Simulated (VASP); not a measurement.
Write the native input for VASP 6.6.1 that does the following.

- Task: single point
- Functional: PBE
- Potentials or basis: VASP PAW PBE potentials, release 64 (W_sv, Cl, F)
- Cutoff: 600 eV
- k mesh: 6 × 6 × 6
- Occupations: gaussian, width 0.1 eV
- Spin: no spin polarisation
- Dipole correction: no
- Further INCAR settings: ALGO = Normal; EDIFF = 1e-06; NBANDS = 29

The structure of WCl2F2 lies in POSCAR:

```
WCl2F2
1.0
   -2.1525049200      2.1525049200      5.0004188400
    2.1525049200     -2.1525049200      5.0004188400
    2.1525049200      2.1525049200     -5.0004188400
W Cl F
1 2 2
Direct
    0.0000000000      0.0000000000      0.0000000000
    0.7500000000      0.2500000000      0.5000000000
    0.2500000000      0.7500000000      0.5000000000
    0.3899999900      0.3899999900      0.0000000000
    0.6100000100      0.6100000100      0.0000000000
```

The cell was generated, and may not be a known phase.

The input as run:

INCAR

```
SYSTEM = WCl2F2
  PREC = Accurate
  ENCUT = 600
  EDIFF = 1E-6
  ISMEAR = 0
  SIGMA = 0.1
  LREAL = .False.
  LASPH = .True.
  NELM = 120
  ALGO = Normal
  ISIF = 2
  LWAVE = .False.
  LCHARG = .True.
  GGA = PE
  LELF = .True.
  LVHAR = .True.
  NBANDS = 29
  GGA_COMPAT = .False.
```

KPOINTS

```
regular mesh
0
Gamma
  6 6 6
  0 0 0
```

Potentials or basis: VASP PAW PBE potentials, release 64 (W_sv, Cl, F).

Launch:

```console
$ cat potpaw_PBE.64/W_sv/POTCAR potpaw_PBE.64/Cl/POTCAR potpaw_PBE.64/F/POTCAR > POTCAR
$ mpirun -np 1 vasp_std > vasp.out
```

It gave:

```json
{
 "Pressure": "-10.9 GPa",
 "Largest force": "0.267 eV/Å",
 "Band gap on the k mesh": "zero (bands 21 and 22 overlap by 0.60 eV)"
}
```

Caveat: the stress differs along the axes, from -16 to -8 GPa; spin-orbit coupling is left out, which moves the levels of the heavy elements.

It took 3.7 min on 1 thread of Intel(R) Xeon(R) Processor (Emerald Rapids) (shared host), peak memory 0.38 GiB.
